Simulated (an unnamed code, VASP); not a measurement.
**InGa2N3: VASP beside the unnamed code**

INCAR

```
  PREC = Accurate
  ENCUT = 600
  EDIFF = 1E-6
  ISMEAR = 0
  SIGMA = 0.1
  LREAL = False
  LASPH = True
  NELM = 200
  ALGO = Normal
  ISIF = 2
  LWAVE = False
  LCHARG = True
  ISPIN = 2
  MAGMOM = 0 0 0 1 1 1
  LORBIT = 11
  GGA = PE
  LELF = True
  LVHAR = True
  NBANDS = 40
  GGA_COMPAT = False
```

Contents of KPOINTS:

```
Automatic mesh
0
Gamma
  6 6 4
```

File POSCAR:

```
InGa2N3
1.0
    5.2283092800      0.0000000000      0.0000000000
   -2.6141546400      4.5278486500      0.0000000000
    0.0000000000      0.0000000000      4.3080694600
In Ga N
1 2 3
Direct
    0.0000000000      0.0000000000      0.0000000000
    0.3333333300      0.6666666700      0.0000000000
    0.6666666700      0.3333333300      0.0000000000
    0.5000000000      0.0000000000      0.5000000000
    0.0000000000      0.5000000000      0.5000000000
    0.5000000000      0.5000000000      0.5000000000
```

Input for the unnamed code:

```yaml
crystal:
  lattice:
    - [5.22830928, 0.0, 0.0]
    - [-2.61415464, 4.52784865, 0.0]
    - [0.0, 0.0, 4.30806946]
  atoms:
    - { symbol: In, position: [0.0, 0.0, 0.0] }
    - { symbol: Ga, position: [0.33333333, 0.66666667, 0.0] }
    - { symbol: Ga, position: [0.66666667, 0.33333333, 0.0] }
    - { symbol: "N", position: [0.5, 0.0, 0.5], spin: 1.0 }
    - { symbol: "N", position: [0.0, 0.5, 0.5], spin: 1.0 }
    - { symbol: "N", position: [0.5, 0.5, 0.5], spin: 1.0 }
basis:
  ecutwfc: 420
kpoints:
  mp_grid: { grid: [6, 6, 4] }
hamiltonian:
  xc: pbe
scf:
  occupations: { method: gaussian, width: 0.1 }
  lower_state_search: "off"
output:
  forces: true
  stress: true
  eigenvalues: true
  populations: true
magnetization:
  spin_polarized: true
```

Change from the starting cell: species swapped into the YCo3Ni2 type (P6/mmm, No. 191).

Alike in both runs: task single point; functional PBE; k mesh 6 × 6 × 4; occupations gaussian, width 0.1 eV; collinear spin.

```csv
,VASP,unnamed code
version,VASP 6.6.1,unnamed code
potentials or method,"VASP PAW PBE potentials, release 64 (In_d, Ga_d, N)","scalar-relativistic, plane waves, PAW"
plane-wave cutoff (eV),600,420
valence electrons in the cell,54,54
```

|  | VASP | unnamed code | unnamed code less VASP |
| --- | --- | --- | --- |
| gap on the k mesh at the Fermi level (eV) | none | none | - |
| pressure (GPa) | -12.2 | -12.2 | +0.08 |
| traceless stress, the component that is largest in VASP (GPa) | -11.26 | -11.27 | -0.012 |
| net moment per atom (μB) | 0.07 | 0.07 | -0.001 |
| size of the moment on the site where the two differ most (μB) | 0.12 | 0.15 | +0.032 |

Site moments also hang on the region over which each program counts them. A gap of «none» marks a metal or a gap that the smearing closes.

The k mesh is coarse, so the values compare programs but aren't converged.

How long it took:

|  | VASP | unnamed code |
| --- | --- | --- |
| wall time | not given | 47 s |
| run on | 1 core | 1 thread |
| processor | virtual AMD Turin | Intel Xeon at 2.5 GHz (Skylake/Cascade Lake) |
| launch command | `mpirun -np 1 vasp_std > vasp.out` | `dft run input.yaml --threads 1 --pin off --max-ram 2560MiB --backend cpu --events-out ev --progress --plain --runs-dir out` |

Each time is that of a single run on a host shared with other jobs, which can slow it. A time includes anything else that the run computed. The unnamed code was a development build.
